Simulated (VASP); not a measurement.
# Si62P (a cell with a defect) in VASP: further runs

The runs below take Si62P (a cell with a defect) through single point, relaxation of the atoms, with PBE.

Everything below comes from runs of VASP 6.6.1. Logs are shortened: lines on timing, memory, paths and dates and some standing lists are left out, and cuts for length are marked.

### 1 The cell of the first run

The cell holds a defect, 63 atoms: a = 10.860 Å, b = 10.860 Å, c = 10.860 Å, α = 90.00°, β = 90.00°, γ = 90.00°.

### 2 Single point, PBE, collinear spin

INCAR

```
PREC     = Accurate       # precision mode
ENCUT    = 520            # plane-wave cutoff, eV
EDIFF    = 1E-6           # SCF threshold, eV
ISMEAR   = 0              # smearing method
SIGMA    = 0.02           # smearing width, eV
LREAL    = Auto         
LASPH    = T              # aspherical terms in the spheres
NELM     = 150            # most SCF steps
ALGO     = Normal         # electronic algorithm
ISIF     = 2              # what is computed and relaxed
LWAVE    = F              # write WAVECAR
LCHARG   = F              # write CHGCAR
ISPIN    = 2              # spin polarisation
MAGMOM   = 0 0 0 0 0 0 0 0 0 0 0 0 0 0 0 0 0 0 0 0 0 0 0 0 0 0 0 0 0 0 0 0 0 0 0 0 0 0 0 0 0 0 0 0 0 0 0 0 0 0 0 0 0 0 0 0 0 0 0 0 0 0 0.06 # initial moments
LORBIT   = 11             # projections on sites
GGA      = PE             # functional
NBANDS   = 168            # bands
NELECT   = 251.0        
LUSENCCL = F
```

KPOINTS

```
regular mesh
0
Gamma
  1 1 1
```

POSCAR

```
Si62P
1.0
   10.8600000000      0.0000000000      0.0000000000
    0.0000000000     10.8600000000      0.0000000000
    0.0000000000      0.0000000000     10.8600000000
Si P
62 1
Direct
    0.5002709024     -0.0002709024      0.0000767035
    0.6261250460      0.1271673112      0.1252667587
    0.7538035912      0.2543219153     -0.0012352670
    0.8745617864      0.3816087477      0.1254382136
    0.7490837017      0.0021622468      0.2509162983
    0.8747332413      0.1271673112      0.3738749540
   -0.0000872928     -0.0000790055      0.0000872928
    0.1247843462      0.1272261510      0.1211785451
    0.2486415285      0.2513584715     -0.0074274401
    0.3727738490      0.3752156538      0.1211785451
    0.5000790055      0.5000872928      0.0000872928
    0.6226279006      0.6259163904      0.1259163904
    0.7494502762      0.7505497238      0.0036997238
    0.8740836096      0.8773720994      0.1259163904
    0.2486856354      0.0012716390      0.2481998158
    0.3759427256      0.1240572744      0.3731130755
    0.4987283610      0.2513143646      0.2481998158
    0.6255301105      0.3738049724      0.3744698895
    0.7494502762      0.5036997238      0.2505497238
    0.8740836096      0.6259163904      0.3773720994
    0.5000740331     -0.0000740331      0.4999259669
    0.6268869245      0.1240572744      0.6240572744
    0.7518001842      0.2513143646      0.5012716390
    0.8788214549      0.3752156538      0.6272261510
    0.7518001842      0.0012716390      0.7513143646
    0.8788214549      0.1272261510      0.8752156538
    0.1183912523      0.6254382136      0.1254382136
    0.2456780847      0.7461964088     -0.0012352670
    0.3728326888      0.8738749540      0.1252667587
    0.0012352670      0.2543219153      0.2461964088
    0.1251965009      0.3748034991      0.3748808471
    0.2456780847      0.4987647330      0.2461964088
    0.3728326888      0.6252667587      0.3738749540
    0.4978377532      0.7509162983      0.2509162983
    0.6248115101      0.8751884899      0.3751884899
   -0.0000767035     -0.0002709024      0.4997290976
    0.1282774401      0.1234786372      0.6234786372
    0.2510428177      0.2489571823      0.4981060773
    0.3765213628      0.3717225599      0.6234786372
    0.5002709024      0.5000767035      0.4997290976
    0.6261250460      0.6252667587      0.6271673112
    0.7490837017      0.7509162983      0.5021622468
    0.8747332413      0.8738749540      0.6271673112
    0.2510428177     -0.0018939227      0.7489571823
    0.3765213628      0.1234786372      0.8717225599
    0.5018939227      0.2489571823      0.7489571823
    0.6251191529      0.3748034991      0.8748034991
    0.7538035912      0.4987647330      0.7543219153
    0.8745617864      0.6254382136      0.8816087477
   -0.0036997238      0.7505497238      0.2505497238
    0.1261950276      0.8744698895      0.3744698895
   -0.0000872928      0.5000872928      0.4999209945
    0.1247843462      0.6211785451      0.6272261510
    0.2486856354      0.7481998158      0.5012716390
    0.3759427256      0.8731130755      0.6240572744
    0.0074274401      0.2513584715      0.7513584715
    0.2486415285      0.4925725599      0.7513584715
    0.3727738490      0.6211785451      0.8752156538
    0.4987283610      0.7481998158      0.7513143646
    0.6255301105      0.8744698895      0.8738049724
    0.0012352670      0.7461964088      0.7543219153
    0.1251965009      0.8748808471      0.8748034991
    0.1236752302      0.3763247698     -0.1236752302
```

Potentials or basis: VASP PAW PBE potentials, release 64 (Si, P).

On the command line:

```
$ cat potpaw_PBE.64/Si/POTCAR potpaw_PBE.64/P/POTCAR > POTCAR
$ mpirun -np 1 vasp_gam > vasp.out
```

OUTCAR:

```text
PREC = Accurate
   ENCUT = 520
   EDIFF = 1E-6
   ISMEAR = 0
   LREAL = Auto
   LASPH = T
   NELM = 150
   ISIF = 2
   ISPIN = 2
   LORBIT = 11
   GGA = PE
   NELECT = 251.0

 ion  position               nearest neighbor table
   1  0.500  1.000  0.000-  45 2.36  60 2.36   2 2.37  29 2.37
   2  0.626  0.127  0.125-   5 2.34  17 2.35   1 2.37   3 2.39
   3  0.754  0.254  0.999-  47 2.34   4 2.35  26 2.36   2 2.39
   4  0.875  0.382  0.125-  19 2.33   3 2.35  30 2.35
   5  0.749  0.002  0.251-   2 2.34   6 2.34  14 2.35  35 2.35
   6  0.875  0.127  0.374-   5 2.34  23 2.35  36 2.37  30 2.39
   7  1.000  1.000  0.000-   8 2.34  26 2.34  14 2.35  62 2.36
   8  0.125  0.127  0.121-   7 2.34  30 2.36   9 2.36  15 2.36
   9  0.249  0.251  0.993-  63 2.30  10 2.36   8 2.36  45 2.36
  10  0.373  0.375  0.121-  11 2.34  32 2.36   9 2.36  17 2.36
[... 39 lines left out ...]
  50  0.996  0.751  0.251-  27 2.33  20 2.34  14 2.34  51 2.37
  51  0.126  0.874  0.374-  15 2.36  54 2.36  36 2.36  50 2.37
  52  1.000  0.500  0.500-  24 2.34  53 2.34  20 2.35  31 2.36
  53  0.125  0.621  0.627-  52 2.34  61 2.36  57 2.36  54 2.36
  54  0.249  0.748  0.501-  33 2.35  55 2.35  51 2.36  53 2.36
  55  0.376  0.873  0.624-  44 2.35  54 2.35  59 2.35  21 2.35
  56  0.007  0.251  0.751-  63 2.30  26 2.36  24 2.36  37 2.36
  57  0.249  0.493  0.751-  63 2.30  58 2.36  53 2.36  39 2.36
  58  0.373  0.621  0.875-  11 2.34  28 2.36  57 2.36  59 2.36
  59  0.499  0.748  0.751-  41 2.35  55 2.35  60 2.36  58 2.36
  60  0.626  0.874  0.874-  25 2.36  59 2.36   1 2.36  13 2.37
  61  0.001  0.746  0.754-  62 2.34  49 2.35  53 2.36  43 2.39
  62  0.125  0.875  0.875-  28 2.34  61 2.34  44 2.35   7 2.36
  63  0.124  0.376  0.876-   9 2.30  56 2.30  57 2.30

  LATTYP: Found a simple cubic cell.
 ALAT       =    10.8600000000

  Lattice vectors:

 A1 = (  10.8600000000,   0.0000000000,   0.0000000000)
 A2 = (   0.0000000000,  10.8600000000,   0.0000000000)
 A3 = (   0.0000000000,   0.0000000000,  10.8600000000)

Analysis of symmetry for initial positions (statically):
=====================================================================
 Subroutine PRICEL returns:
 Original cell was already a primitive cell.

 Routine SETGRP: Setting up the symmetry group for a
 simple cubic supercell.

 Subroutine GETGRP returns: Found  6 space group operations
 (whereof  2 operations were pure point group operations)
 out of a pool of 48 trial point group operations.

The static configuration has the point symmetry C_1h.
 The point group associated with its full space group is C_3v.

Analysis of symmetry for dynamics (positions and initial velocities):
=====================================================================
 Subroutine PRICEL returns:
 Original cell was already a primitive cell.

 Routine SETGRP: Setting up the symmetry group for a
 simple cubic supercell.

 Subroutine GETGRP returns: Found  6 space group operations
 (whereof  2 operations were pure point group operations)
 out of a pool of 48 trial point group operations.

The dynamic configuration has the point symmetry C_1h.
 The point group associated with its full space group is C_3v.

Analysis of structural, dynamic, and magnetic symmetry:
=====================================================================
 Subroutine PRICEL returns:
 Original cell was already a primitive cell.

 Routine SETGRP: Setting up the symmetry group for a
 simple cubic supercell.

 Subroutine GETGRP returns: Found  6 space group operations
 (whereof  2 operations were pure point group operations)
 out of a pool of 48 trial point group operations.

The overall configuration has the point symmetry C_1h.
[... 194 lines left out ...]
   LSORBIT =      F    spin-orbit coupling
   LASPH  =      T    aspherical Exc in radial PAW
   ENCUT  =  520.0 eV  38.22 Ry    6.18 a.u.  20.19 20.19 20.19*2*pi/ulx,y,z
   NELM   =    150;   NELMIN=  2; NELMDL= -5     # of ELM steps
   EDIFF  = 0.1E-05   stopping-criterion for ELM
   LREAL  =      T    real-space projection
   EDIFFG = 0.1E-04   stopping-criterion for IOM
   NSW    =      0    number of steps for IOM
[... 5 lines left out ...]
   TEBEG  =    0.0;   TEEND  =   0.0 temperature during run
   PSTRESS=    0.0 pullay stress
   NELECT =     251.0000    total number of electrons
   NUPDOWN=      -1.0000    fix difference up-down
   EMIN   =  10.00;   EMAX   =-10.00  energy-range for DOS
   EFERMI =   0.00;   METHOD = LEGACY
   ISMEAR =     0;   SIGMA  =   0.02  broadening in eV -4-tet -1-fermi 0-gaus
   EFERMI_NEDOS =   21; number of points for ismear=-14 and -15
   IALGO  =     38    algorithm
   IMIX   =      4    mixing-type and parameters
     AMIX     =   0.40;   BMIX     =  1.00
     AMIX_MAG =   1.60;   BMIX_MAG =  1.00
  volume/ion in A,a.u.               =      20.33       137.20
  Fermi-wavevector in a.u.,A,eV,Ry     =   0.950903  1.796946 12.302614  0.904217
  Thomas-Fermi vector in A             =   2.079323
   LORBIT       =     11    0 simple, 1 ext, 2 COOP (PROOUT), +10 PAW based schemes
   GGA     = PE    functional components
   LHFCALC =     F    Hartree Fock is set to
   AEXX    =    0.0000 exact exchange contribution
   IVDW    =     0    specifies the selected vdW correction
   LEPSILON=     F    determine dielectric tensor
   LRPA    =     F    only Hartree local field effects (RPA)
 spin polarized calculation
 Gauss-broadening in eV      SIGMA  =   0.02
  energy-cutoff  :      520.00
  volume of cell :     1280.82
 maximum number of plane-waves:     17229
 NGX is ok and might be reduce to    84

 number of electron     250.9999990 magnetization       0.9979878

 Free energy of the ion-electron system (eV)
  ---------------------------------------------------
  ext. energy  EPLUGINS =         0.00000000
  ---------------------------------------------------
  free energy    TOTEN  =      -344.97080959 eV

  energy without entropy =     -344.97070891  energy(sigma->0) =     -344.97075925

 E-fermi :   5.8578     XC(G=0):  -9.3002

 val. band max:        5.8143755626   @ k =   0.0000   0.0000   0.0000
 cond. band min:       5.9012700235   @ k =   0.0000   0.0000   0.0000
 fundamental gap:      0.0868944609
 Fermi energy:         5.8578227932

 spin component 1

 k-point     1 :       0.0000    0.0000    0.0000
  band No.  band energies     occupation
      1      -6.3589      1.00000
      2      -5.8080      1.00000
      3      -5.1516      1.00000
      4      -5.1516      1.00000
      5      -5.1470      1.00000
      6      -5.1470      1.00000
[... 129 lines left out ...]
    136       6.8668      0.00000
    137       6.8668      0.00000
 Fermi energy:         5.8578227932

 spin component 2

 k-point     1 :       0.0000    0.0000    0.0000
  band No.  band energies     occupation
      1      -6.3307      1.00000
      2      -5.7697      1.00000
      3      -5.1374      1.00000
      4      -5.1374      1.00000
      5      -5.1331      1.00000
      6      -5.1331      1.00000
[... 129 lines left out ...]
    136       6.8745      0.00000
    137       6.8745      0.00000
 [bands above 137 left out]

------------------------ aborting loop because EDIFF is reached ----------------------------------------

  FORCE on cell =-STRESS in cart. coord.  units (eV):
  Direction    XX          YY          ZZ          XY          YZ          ZX
  --------------------------------------------------------------------------------------
  -------------------------------------------------------------------------------------
  Total       -4.1032218     -4.1032218     -4.1032218     -2.9593300      2.9593300     -2.9593300
  in kB       -5.1327026     -5.1327026     -5.1327026     -3.7018132      3.7018132     -3.7018132
  external PRESSURE =      -5.1327026 kB  Pullay stress =       0.0000000 kB

 VOLUME and BASIS-vectors are now :
 -----------------------------------------------------------------------------
  energy-cutoff  :      520.00
  volume of cell :     1280.82
      direct lattice vectors                 reciprocal lattice vectors
    10.860000000  0.000000000  0.000000000     0.092081031  0.000000000  0.000000000
     0.000000000 10.860000000  0.000000000     0.000000000  0.092081031  0.000000000
     0.000000000  0.000000000 10.860000000     0.000000000  0.000000000  0.092081031

 POSITION                                       TOTAL-FORCE (eV/Angst)
 -----------------------------------------------------------------------------------
      5.43294     10.85706      0.00083         0.004104     -0.004104     -0.007161
      6.79972      1.38104      1.36040         0.004835      0.001800      0.002147
      8.18631      2.76194     10.84659        -0.006171     -0.008809     -0.003431
      9.49774      4.14427      1.36226         0.007217      0.013982     -0.007217
      8.13505      0.02348      2.72495         0.001255     -0.002639     -0.001255
      9.49960      1.38104      4.06028        -0.002147      0.001800     -0.004835
[... 55 lines left out ...]
      1.35963      9.50121      9.50037        -0.000395      0.000434      0.000395
      1.34311      4.08689      9.51689         0.016224     -0.016224     -0.016224
 -----------------------------------------------------------------------------------
    total drift:                               -0.008912      0.008912      0.008912

  FREE ENERGIE OF THE ION-ELECTRON SYSTEM (eV)
  ---------------------------------------------------
  free  energy   TOTEN  =      -344.9708095939 eV

  energy  without entropy=     -344.9707089118  energy(sigma->0) =     -344.97075925

 total charge

# of ion       s       p       d       tot
------------------------------------------
    1        0.747   0.931   0.000   1.678
    2        0.745   0.930   0.000   1.675
    3        0.742   0.935   0.000   1.677
    4        0.781   0.845   0.000   1.626
    5        0.738   0.955   0.000   1.693
    6        0.745   0.930   0.000   1.675
[... 55 lines left out ...]
   62        0.738   0.956   0.000   1.695
   63        1.046   1.454   0.000   2.500
--------------------------------------------------
tot         47.049  59.718   0.000 106.767

 magnetization (x)

# of ion       s       p       d       tot
------------------------------------------
    1        0.000   0.008   0.000   0.008
    2        0.000   0.006   0.000   0.006
    3       -0.000   0.003   0.000   0.003
    4        0.002   0.017   0.000   0.019
    5        0.000   0.005   0.000   0.005
    6        0.000   0.006   0.000   0.006
[... 55 lines left out ...]
   62        0.000   0.003   0.000   0.003
   63        0.009   0.054   0.000   0.063
--------------------------------------------------
tot          0.022   0.434   0.000   0.456
```

It took 2.2 min on 1 × NVIDIA H100 80GB with 1 thread of AMD EPYC 7R13 (Zen 3), shared host; peak memory 1.9 GiB.

What came out:

* Free energy: -344.9708 eV
* Largest force: 0.028 eV/Å
* Net moment: 1.00 μB per cell
* Site moments: Si +0.01, +0.00, +0.02 (each value once); P +0.06 μB
* Valence electrons inside the program's atomic spheres: Si 1.68, 1.63, 1.69, 1.70, 1.66 (each value once); P 2.50

Forces on the atoms (eV/Å):
```
Si   0.004 -0.004 -0.007
Si   0.005  0.002  0.002
Si  -0.006 -0.009 -0.003
Si   0.007  0.014 -0.007
Si   0.001 -0.003 -0.001
Si  -0.002  0.002 -0.005
Si  -0.004 -0.002  0.004
Si  -0.002 -0.001  0.003
Si  -0.003  0.003  0.001
Si   0.001  0.002  0.003
Si   0.002  0.004  0.004
Si  -0.002  0.002  0.002
Si  -0.009  0.009  0.000
Si  -0.002  0.002  0.002
Si   0.000  0.004  0.002
Si   0.000  0.000  0.002
Si  -0.004  0.000  0.002
Si   0.003  0.001 -0.003
Si  -0.009  0.000  0.009
Si  -0.002  0.002  0.002
Si   0.008 -0.008 -0.008
Si  -0.002  0.000  0.000
Si  -0.002  0.000  0.004
Si  -0.003  0.002 -0.001
Si  -0.002  0.004  0.000
Si  -0.003 -0.001  0.002
Si  -0.014 -0.007 -0.007
Si   0.009  0.006 -0.003
Si  -0.002 -0.005  0.002
Si   0.003 -0.009  0.006
Si   0.000  0.000  0.000
Si   0.009 -0.003  0.006
Si  -0.002  0.002 -0.005
Si   0.003 -0.001 -0.001
Si   0.001 -0.001 -0.001
Si   0.007 -0.004 -0.004
Si  -0.008  0.000  0.000
Si   0.000  0.000 -0.003
Si   0.000  0.008  0.000
Si   0.004 -0.007 -0.004
Si   0.005  0.002  0.002
Si   0.001 -0.001 -0.003
Si  -0.002 -0.005  0.002
Si   0.000 -0.003  0.000
Si   0.000  0.000  0.008
Si   0.003  0.000  0.000
Si   0.000  0.000  0.000
Si  -0.006 -0.003 -0.009
Si   0.007 -0.007  0.014
Si   0.000  0.009  0.009
Si  -0.001 -0.003 -0.003
Si  -0.004  0.004 -0.002
Si  -0.002  0.003 -0.001
Si   0.000  0.002  0.004
Si   0.000  0.002  0.000
Si  -0.001  0.003  0.003
Si  -0.003  0.001  0.003
Si   0.001  0.003  0.002
Si  -0.004  0.002  0.000
Si   0.003 -0.003  0.001
Si   0.003  0.006 -0.009
Si   0.000  0.000  0.000
P    0.016 -0.016 -0.016
```

Caveat: the k points lie up to 0.58 Å⁻¹ apart; the cell carries a net charge on a neutralising background, which shifts energy and pressure; the cell is charged against a uniform background, so pressure and absolute levels hang on convention.

(Continued in part 2 of 2.)
